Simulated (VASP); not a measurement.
Write the native input for VASP 6.6.1 that does the following.

| Quantity | Value |
| --- | --- |
| Task | single point |
| Functional | LDA |
| Potentials or basis | VASP PAW LDA potentials, release 64 (Rb_sv, Hg) |
| Cutoff | 500 eV |
| k mesh | 4 × 4 × 4 |
| Occupations | methfessel-paxton, width 0.2 eV |
| Spin | no spin polarisation |
| Dipole correction | no |
| Further INCAR settings | ALGO = Normal; EDIFF = 1e-06; NBANDS = 28 |

The structure of Rb3Hg lies in POSCAR:

```
Rb3Hg
1.0
    7.1091230000      0.0000000000      0.0000000000
    3.5545615000      6.1566811166      0.0000000000
    3.5545615000      2.0522270389      5.8045746229
Rb Hg
3 1
Direct
    0.2500000000      0.2500000000      0.2500000000
    0.7500000000      0.7500000000      0.7500000000
    0.5000000000      0.5000000000      0.5000000000
    0.0000000000      0.0000000000      0.0000000000
```

The input as run:

INCAR

```
SYSTEM = Rb3Hg
ALGO = Normal
EDIFF = 1E-6
ENCUT = 500
GGA = CA
GGA_COMPAT = .FALSE.
ISIF = 2
ISMEAR = 1
LASPH = .TRUE.
LCHARG = .TRUE.
LELF = .TRUE.
LREAL = .FALSE.
LVHAR = .TRUE.
LWAVE = .FALSE.
NBANDS = 28
NELM = 120
PREC = Accurate
SIGMA = 0.2
```

KPOINTS

```
k-points
0
G
  4 4 4
  0 0 0
```

Potentials or basis: VASP PAW LDA potentials, release 64 (Rb_sv, Hg).

Command:

```console
$ cat potpaw_LDA.64/Rb_sv/POTCAR potpaw_LDA.64/Hg/POTCAR > POTCAR
$ mpirun -np 1 vasp_std > vasp.out
```

Results of the run:

* Pressure: -0.9 GPa
* Band gap on the k mesh: zero (an odd number of electrons rules out a gap without spin polarisation)

Caveat: spin-orbit coupling is left out, which moves the levels of the heavy elements.

Run time: 72 s on 1 thread of Intel Xeon 8481C, on a shared host, peak memory 0.31 GiB.
